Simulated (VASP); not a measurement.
Write the native input for VASP 6.6.1 that does the following.

```
Task                   : single point
Functional             : PBE
Potentials or basis    : VASP PAW PBE potentials, release 64 (Hf_pv, Si, O)
Cutoff                 : 520 eV
k mesh                 : 4 × 4 × 4
Occupations            : gaussian, width 0.1 eV
Spin                   : no spin polarisation
Dipole correction      : no
Further INCAR settings : ALGO = Normal; EDIFF = 1e-06; NBANDS = 28
```

The structure of HfSiO4 lies in POSCAR:

```
HfSiO4
1.0
    4.0528391800      0.0000000000      0.0000000000
    0.0000000000      4.0528391800      0.0000000000
    0.0000000000      0.0000000000      4.2712042900
Hf Si O
1 1 4
Direct
    0.5000000000      0.5000000000      0.5582156700
    0.0000000000      0.0000000000      0.7634069700
    0.3162452200      0.0000000000      0.0203691800
    0.6837547800      0.0000000000      0.0203691800
    0.0000000000      0.3162452200      0.0203691800
    0.0000000000      0.6837547800      0.0203691800
```

The cell was generated, and may not be a known phase.

The input as run:

INCAR

```
PREC = Accurate
ENCUT = 520
EDIFF = 1E-6
ISMEAR = 0
SIGMA = 0.1
LREAL = F
LASPH = T
NELM = 80
ALGO = Normal
ISIF = 2
LWAVE = F
LCHARG = F
GGA = PE
NBANDS = 28
```

KPOINTS

```
regular mesh
0
Gamma
  4 4 4
```

Potentials or basis: VASP PAW PBE potentials, release 64 (Hf_pv, Si, O).

Run with:

```bash
$ cat potpaw_PBE.64/Hf_pv/POTCAR potpaw_PBE.64/Si/POTCAR potpaw_PBE.64/O/POTCAR > POTCAR
$ mpirun -np 1 vasp_std > vasp.out
```

Results of the run:

- Pressure: 44.3 GPa
- Largest force: 6.587 eV/Å
- Band gap on the k mesh: zero (bands 19 and 20 overlap by 1.18 eV)

Caveat: the k points lie up to 0.39 Å⁻¹ apart, too coarse for converged energies and pressures of a metal; spin-orbit coupling is left out, which moves the levels of the heavy elements; forces of over 1 eV/Å act on the atoms, so gaps and moduli don't describe the material at rest.

Run time: 42 s on 1 thread of Intel Xeon 8259CL, with other jobs on the host, peak memory 0.19 GiB.
